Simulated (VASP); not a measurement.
# AlSi12N16 (a cell with a defect) in VASP: notebook

The runs below take AlSi12N16 (a cell with a defect) through single point, with PBE.

All numbers are computed with VASP 6.6.1; they aren't measurements. Logs are shortened: lines on timing, memory, paths and dates and some standing lists are left out, and cuts for length are marked.

### 1 The cell of the first run

The cell holds a defect, 29 atoms: a = 7.663 Å, b = 7.663 Å, c = 5.852 Å, α = 90.00°, β = 90.00°, γ = 120.00°.

### 2 Single point, PBE, collinear spin

The input, INCAR:

```
SYSTEM = AlSi12N16
PREC = Accurate ; ENCUT = 520
EDIFF = 1E-6 ; ISMEAR = -1
SIGMA = 0.01 ; LREAL = .False.
LASPH = .True. ; NELM = 200
ALGO = Normal ; ISIF = 2
LWAVE = .False. ; LCHARG = .False.
ISPIN = 2 ; MAGMOM = 0.01 0.02 0 0.01 0 0.01 0.02 0.03 0 0.01 0 0 0 0 0 0.01 0.01 0 0 0.01 0 0 0.02 0 0 0.02 0.01 0 0.07
LORBIT = 11 ; NUPDOWN = 1.0
GGA = PE ; NBANDS = 90
GGA_COMPAT = .False.
```

The input, KPOINTS:

```
regular mesh
0
Gamma
  1 1 1
  0 0 0
```

The input, POSCAR:

```
AlSi12N16
1.0
    7.6633883300      0.0000000000      0.0000000000
   -3.8316941700      6.6366889800      0.0000000000
    0.0000000000      0.0000000000      5.8522780000
Si N Al
12 16 1
Direct
    0.2255787278      0.8177464721      0.3836400116
    0.4069739230      0.2280106849      0.1206513088
    0.8097645688      0.5784134245      0.1205865477
    0.1752260397      0.4030170780      0.3707096621
    0.5880215517      0.7659213827      0.3738357952
    0.7752575451      0.1705954586      0.1206326835
    0.2256652796      0.8178590283      0.8577984504
    0.4175904953      0.2408146600      0.6206304622
    0.8430178575      0.6105579171      0.6206091030
    0.1752691176      0.4030601717      0.8706314020
    0.5880393262      0.7659558878      0.8674709233
    0.7707713534      0.1737542626      0.6206543845
    0.3290362962      0.6630615075      0.3776182540
    0.6641077352      0.3229815359      0.1206287535
    0.9615154859      0.7008381761      0.3521910613
    0.2872504782      0.9608527715      0.1206854835
    0.6511622859      0.6893565472      0.1206478913
    0.3387949354      0.3034172621      0.3682348993
    0.0325647434      0.3603552927      0.1206619029
    0.6961520765      0.0304172759      0.3704569400
    0.3290608350      0.6631064094      0.8636488219
    0.6823026012      0.3452759361      0.6205530564
    0.9615579847      0.7004557565      0.8889369234
    0.3023035620      0.9759285119      0.6206612194
    0.6729075043      0.7069294665      0.6206721554
    0.3388770859      0.3034894367      0.8730429416
    0.0350750553      0.3107429030      0.6206993243
    0.6960425917      0.0304493703      0.8708349125
   -0.0013139313     -0.0455180288      0.1209170173
```

Potentials or basis: VASP PAW PBE potentials, release 64 (Si, N, Al).

Started as:

```
> cat potpaw_PBE.64/Si/POTCAR potpaw_PBE.64/N/POTCAR potpaw_PBE.64/Al/POTCAR > POTCAR
> mpirun -np 1 vasp_gam > vasp.out
```

OUTCAR:

```text
SYSTEM = AlSi12N16
   PREC = Accurate
   ENCUT = 520
   EDIFF = 1E-6
   ISMEAR = -1
   LREAL = .False.
   LASPH = .True.
   NELM = 200
   ISIF = 2
   ISPIN = 2
   LORBIT = 11
   NUPDOWN = 1.0
   GGA = PE

 ion  position               nearest neighbor table
   1  0.226  0.818  0.384-  13 1.72  24 1.74  15 1.77  16 1.81   7 2.77  29 2.88   9 2.90   5 3.00
                             4 3.00   7 3.08   2 3.13   8 3.14
   2  0.407  0.228  0.121-  14 1.73  18 1.73  26 1.73  16 1.78  29 2.76   3 2.91   8 2.93   8 2.93
                             6 3.07  10 3.08   4 3.08   7 3.13   1 3.13
   3  0.810  0.578  0.121-  14 1.70  23 1.73  15 1.73  17 1.80  29 2.50   2 2.91   9 2.94   9 2.94
                             6 3.00  11 3.10   5 3.10
   4  0.175  0.403  0.371-  13 1.74  27 1.74  19 1.76  18 1.76  10 2.93  10 2.93   5 2.99   1 3.00
                             6 3.04  12 3.06   8 3.07   2 3.08
   5  0.588  0.766  0.374-  13 1.73  25 1.73  17 1.75  20 1.77  11 2.89  11 2.96   4 2.99   1 3.00
                             6 3.07  12 3.07   3 3.10  29 3.10   9 3.11
   6  0.775  0.171  0.121-  28 1.73  20 1.73  14 1.76  19 1.77  29 2.92  12 2.93  12 2.93   3 3.00
                             4 3.04  10 3.04   2 3.07  11 3.07   5 3.07
   7  0.226  0.818  0.858-  21 1.72  24 1.74  23 1.77  16 1.81   1 2.77  29 2.88   9 2.90  11 3.00
                            10 3.01   1 3.08   2 3.13   8 3.14
   8  0.418  0.241  0.621-  18 1.75  26 1.75  24 1.76  22 1.77   2 2.93   2 2.93  12 3.00   9 3.07
                             4 3.07  10 3.07   7 3.14   1 3.14
   9  0.843  0.611  0.621-  23 1.77  15 1.77  22 1.77  25 1.79   1 2.90   7 2.90   3 2.94   3 2.94
[... 11 lines left out ...]
  17  0.651  0.689  0.121-   5 1.75  11 1.75   3 1.80  29 2.41
  18  0.339  0.303  0.368-   2 1.73   8 1.75   4 1.76
  19  0.033  0.360  0.121-   4 1.76  10 1.76   6 1.77
  20  0.696  0.030  0.370-   6 1.73  12 1.75   5 1.77
  21  0.329  0.663  0.864-   7 1.72  11 1.73  10 1.74
  22  0.682  0.345  0.621-  12 1.75   8 1.77   9 1.77
  23  0.962  0.700  0.889-   3 1.73   7 1.77   9 1.77  29 2.27
  24  0.302  0.976  0.621-   1 1.74   7 1.74   8 1.76
  25  0.673  0.707  0.621-  11 1.73   5 1.73   9 1.79
  26  0.339  0.303  0.873-   2 1.73   8 1.75  10 1.76
  27  0.035  0.311  0.621-  10 1.74   4 1.74  12 1.75
  28  0.696  0.030  0.871-   6 1.73  12 1.75  11 1.77
  29  0.999  0.954  0.121-  16 2.19  15 2.27  23 2.27  17 2.41   3 2.50   2 2.76   1 2.88   7 2.88
                             6 2.92   5 3.10  11 3.11

  LATTYP: Found a hexagonal cell.
 ALAT       =     7.6633883300
 C/A-ratio  =     0.7636671597

  Lattice vectors:

 A1 = (   7.6633883300,   0.0000000000,   0.0000000000)
 A2 = (  -3.8316941700,   6.6366889800,   0.0000000000)
 A3 = (   0.0000000000,   0.0000000000,   5.8522780000)

Analysis of symmetry for initial positions (statically):
=====================================================================
 Subroutine PRICEL returns:
 Original cell was already a primitive cell.

 Routine SETGRP: Setting up the symmetry group for a
 hexagonal supercell.

 Subroutine GETGRP returns: Found  1 space group operations
 (whereof  1 operations were pure point group operations)
 out of a pool of 24 trial point group operations.

The static configuration has the point symmetry C_1 .

Analysis of symmetry for dynamics (positions and initial velocities):
=====================================================================
 Subroutine PRICEL returns:
 Original cell was already a primitive cell.

 Routine SETGRP: Setting up the symmetry group for a
 hexagonal supercell.

 Subroutine GETGRP returns: Found  1 space group operations
 (whereof  1 operations were pure point group operations)
 out of a pool of 24 trial point group operations.

The dynamic configuration has the point symmetry C_1 .

Analysis of structural, dynamic, and magnetic symmetry:
=====================================================================
 Subroutine PRICEL returns:
 Original cell was already a primitive cell.

 Routine SETGRP: Setting up the symmetry group for a
 hexagonal supercell.

 Subroutine GETGRP returns: Found  1 space group operations
 (whereof  1 operations were pure point group operations)
 out of a pool of 24 trial point group operations.

The overall configuration has the point symmetry C_1 .

 Subroutine INISYM returns: Found  1 space group operations
 (whereof  1 operations are pure point group operations),
 and found     1 'primitive' translations

----------------------------------------------------------------------------------------

                                     Primitive cell

  volume of cell :     297.6441

  direct lattice vectors                    reciprocal lattice vectors
     7.663388330  0.000000000  0.000000000     0.130490582  0.075338772  0.000000000
    -3.831694170  6.636688980  0.000000000     0.000000000  0.150677545  0.000000000
[... 98 lines left out ...]
   number of dos      NEDOS =    301   number of ions     NIONS =     29
   total plane-waves  NPLWV = 172800
   dimension x,y,z NGX =    60 NGY =   60 NGZ =   48
   dimension x,y,z NGXF=   120 NGYF=  120 NGZF=   96
   ions per type =              12  16   1
   NGX,Y,Z   is equivalent  to a cutoff of  13.02, 13.02, 13.64 a.u.
   NGXF,Y,Z  is equivalent  to a cutoff of  26.03, 26.03, 27.27 a.u.
 SYSTEM =  AlSi12N16
   PREC   = accura    normal or accurate (medium, high low for compatibility)
   ISTART =      0    job   : 0-new  1-cont  2-samecut
   ICHARG =      2    charge: 1-file 2-atom 10-const
   ISPIN  =      2    spin polarized calculation?
   LNONCOLLINEAR =      F non collinear calculations
   LSORBIT =      F    spin-orbit coupling
   LASPH  =      T    aspherical Exc in radial PAW
   ENCUT  =  520.0 eV  38.22 Ry    6.18 a.u.  14.25 14.25 10.88*2*pi/ulx,y,z
   NELM   =    200;   NELMIN=  2; NELMDL= -5     # of ELM steps
   EDIFF  = 0.1E-05   stopping-criterion for ELM
   LREAL  =      F    real-space projection
   EDIFFG = 0.1E-04   stopping-criterion for IOM
   NSW    =      0    number of steps for IOM
   IBRION =     -1    ionic relax: 0-MD 1-quasi-New 2-CG
   NFREE  =      0    steps in history (QN), initial steepest desc. (CG)
   ISIF   =      2    stress and relaxation
   ISYM   =      2    0-nonsym 1-usesym 2-fastsym
   POTIM  = 0.5000    time-step for ionic-motion
   TEBEG  =    0.0;   TEEND  =   0.0 temperature during run
   PSTRESS=    0.0 pullay stress
   NELECT =     131.0000    total number of electrons
   NUPDOWN=       1.0000    fix difference up-down
   EMIN   =  10.00;   EMAX   =-10.00  energy-range for DOS
   EFERMI =   0.00;   METHOD = LEGACY
   ISMEAR =    -1;   SIGMA  =   0.01  broadening in eV -4-tet -1-fermi 0-gaus
   EFERMI_NEDOS =   21; number of points for ismear=-14 and -15
   IALGO  =     38    algorithm
   IMIX   =      4    mixing-type and parameters
     AMIX     =   0.40;   BMIX     =  1.00
     AMIX_MAG =   1.60;   BMIX_MAG =  1.00
  volume/ion in A,a.u.               =      10.26        69.26
  Fermi-wavevector in a.u.,A,eV,Ry     =   1.245278  2.353233 21.098777  1.550716
  Thomas-Fermi vector in A             =   2.379507
   LORBIT       =     11    0 simple, 1 ext, 2 COOP (PROOUT), +10 PAW based schemes
   GGA     = PE    functional components
   LHFCALC =     F    Hartree Fock is set to
   AEXX    =    0.0000 exact exchange contribution
   IVDW    =     0    specifies the selected vdW correction
   LEPSILON=     F    determine dielectric tensor
   LRPA    =     F    only Hartree local field effects (RPA)
 spin polarized calculation
  energy-cutoff  :      520.00
  volume of cell :      297.64
 maximum number of plane-waves:      3980
 NGX is ok and might be reduce to    60
   NGX = 29   NGY = 29   NGZ = 21

 number of electron     131.0000009 magnetization       1.0000184

 Free energy of the ion-electron system (eV)
  ---------------------------------------------------
  ext. energy  EPLUGINS =         0.00000000
  ---------------------------------------------------
  free energy    TOTEN  =      -223.53914783 eV

  energy without entropy =     -223.53914783  energy(sigma->0) =     -223.53914783

 E-fermi :   8.8194     XC(G=0): -11.0481

 val. band max:        9.7049562695   @ k =   0.0000   0.0000   0.0000
 cond. band min:      10.7721695840   @ k =   0.0000   0.0000   0.0000
 fundamental gap:      1.0672133145
 Fermi energy:        10.0000017395

 spin component 1

 k-point     1 :       0.0000    0.0000    0.0000
  band No.  band energies     occupation
      1     -11.0093      1.00000
      2      -9.7403      1.00000
      3      -9.5159      1.00000
      4      -8.8739      1.00000
      5      -8.7643      1.00000
      6      -8.7240      1.00000
[... 69 lines left out ...]
     76      12.3354      0.00000
     77      13.3422      0.00000
 Fermi energy:         8.8193645314

 spin component 2

 k-point     1 :       0.0000    0.0000    0.0000
  band No.  band energies     occupation
      1     -10.9660      1.00000
      2      -9.6791      1.00000
      3      -9.5007      1.00000
      4      -8.8594      1.00000
      5      -8.7381      1.00000
      6      -8.6988      1.00000
[... 69 lines left out ...]
     76      12.4001      0.00000
     77      13.5510      0.00000
 [bands above 77 left out]

------------------------ aborting loop because EDIFF is reached ----------------------------------------

  FORCE on cell =-STRESS in cart. coord.  units (eV):
  Direction    XX          YY          ZZ          XY          YZ          ZX
  --------------------------------------------------------------------------------------
  -------------------------------------------------------------------------------------
  Total       -0.2764338     -1.1123260     27.5075432      1.0585723      0.0101498      0.0061601
  in kB       -1.4880052     -5.9874984    148.0693396      5.6981496      0.0546349      0.0331589
  external PRESSURE =      46.8646120 kB  Pullay stress =       0.0000000 kB

 VOLUME and BASIS-vectors are now :
 -----------------------------------------------------------------------------
  energy-cutoff  :      520.00
  volume of cell :      297.64
      direct lattice vectors                 reciprocal lattice vectors
     7.663388330  0.000000000  0.000000000     0.130490582  0.075338772  0.000000000
    -3.831694170  6.636688980  0.000000000     0.000000000  0.150677545  0.000000000
     0.000000000  0.000000000  5.852278000     0.000000000  0.000000000  0.170873632

 POSITION                                       TOTAL-FORCE (eV/Angst)
 -----------------------------------------------------------------------------------
     -1.40466      5.42713      2.24517        -0.006567      0.006425     -0.005919
      2.24513      1.51324      0.70609        -0.014269      0.007553     -0.003423
      3.98924      3.83875      0.70571        -0.007332      0.031352     -0.000424
     -0.20141      2.67470      2.16950         0.004023     -0.002294      0.003576
      1.57146      5.08318      2.18779         0.009494      0.002015     -0.007789
      5.28743      1.13219      0.70598        -0.001624     -0.007263      0.002266
[... 21 lines left out ...]
      5.21737      0.20208      5.09637         0.003011     -0.002098     -0.000252
      3.99604      6.33460      0.70764        -0.007085     -0.011722     -0.001244
 -----------------------------------------------------------------------------------
    total drift:                               -0.000325      0.000065     -0.000477

  FREE ENERGIE OF THE ION-ELECTRON SYSTEM (eV)
  ---------------------------------------------------
  free  energy   TOTEN  =      -223.5391478269 eV

  energy  without entropy=     -223.5391478269  energy(sigma->0) =     -223.53914783

 total charge

# of ion       s       p       d       tot
------------------------------------------
    1        0.657   0.946   0.000   1.603
    2        0.665   0.969   0.000   1.635
    3        0.682   0.990   0.000   1.672
    4        0.660   0.952   0.000   1.612
    5        0.662   0.964   0.000   1.626
    6        0.656   0.958   0.000   1.614
[... 21 lines left out ...]
   28        1.211   2.727   0.000   3.938
   29        0.568   0.253   0.000   0.821
--------------------------------------------------
tot         27.976  55.273   0.000  83.249

 magnetization (x)

# of ion       s       p       d       tot
------------------------------------------
    1        0.003   0.026   0.000   0.029
    2        0.000   0.001   0.000   0.001
    3        0.012   0.025   0.000   0.037
    4        0.000   0.001   0.000   0.001
    5        0.000   0.004   0.000   0.004
    6        0.000   0.001   0.000   0.001
[... 21 lines left out ...]
   28        0.000  -0.000   0.000   0.000
   29        0.003   0.025   0.000   0.028
--------------------------------------------------
tot          0.131   0.188   0.000   0.319
```

It took 1.9 min on 1 thread of Intel Xeon Platinum 8259CL at 2.50GHz (Skylake/Cascade Lake), shared host; peak memory 0.54 GiB.

What came out:

```
Free energy                                           : -223.5391 eV
Pressure                                              : 4.7 GPa
Largest force                                         : 0.032 eV/Å
Net moment                                            : 1.00 μB per cell
Site moments                                          : Si +0.03, +0.00, +0.04, +0.08 (each value once); N -0.00, +0.03, +0.01, +0.00 (each value once); Al +0.03 μB
Valence electrons inside the program's atomic spheres : Si 1.60, 1.64, 1.67, 1.61, 1.63, 1.59 (each value once); N 3.97, 3.98, 3.94, 3.91, 3.93, 3.92 (each value once); Al 0.82
```

Forces in eV/Å, atoms in the order of the input:
```
Si  -0.007  0.006 -0.006
Si  -0.014  0.008 -0.003
Si  -0.007  0.031  0.000
Si   0.004 -0.002  0.004
Si   0.009  0.002 -0.008
Si  -0.002 -0.007  0.002
Si  -0.008 -0.001  0.001
Si  -0.011  0.001  0.002
Si  -0.003  0.007 -0.002
Si   0.005 -0.002 -0.003
Si   0.009  0.002  0.009
Si   0.006 -0.008 -0.002
N   -0.004  0.002  0.002
N    0.002  0.005  0.002
N    0.012 -0.008 -0.010
N    0.004 -0.004  0.001
N   -0.004  0.003 -0.001
N    0.001 -0.005 -0.001
N    0.012 -0.011  0.001
N    0.000  0.002  0.000
N   -0.004  0.002  0.000
N   -0.001 -0.002  0.000
N    0.008  0.001  0.014
N   -0.001 -0.008  0.002
N    0.002 -0.002 -0.001
N    0.000 -0.006  0.004
N   -0.005  0.008 -0.004
N    0.003 -0.002  0.000
Al  -0.007 -0.012 -0.001
```

Stress tensor (GPa, compression positive):
```
-0.15  0.57  0.00
 0.57 -0.60  0.01
 0.00  0.01 14.81
```

Caveat: the k points lie up to 1.07 Å⁻¹ apart; the total moment is fixed, so each spin has its own Fermi level.

(Part 1 of 2 ends here.)
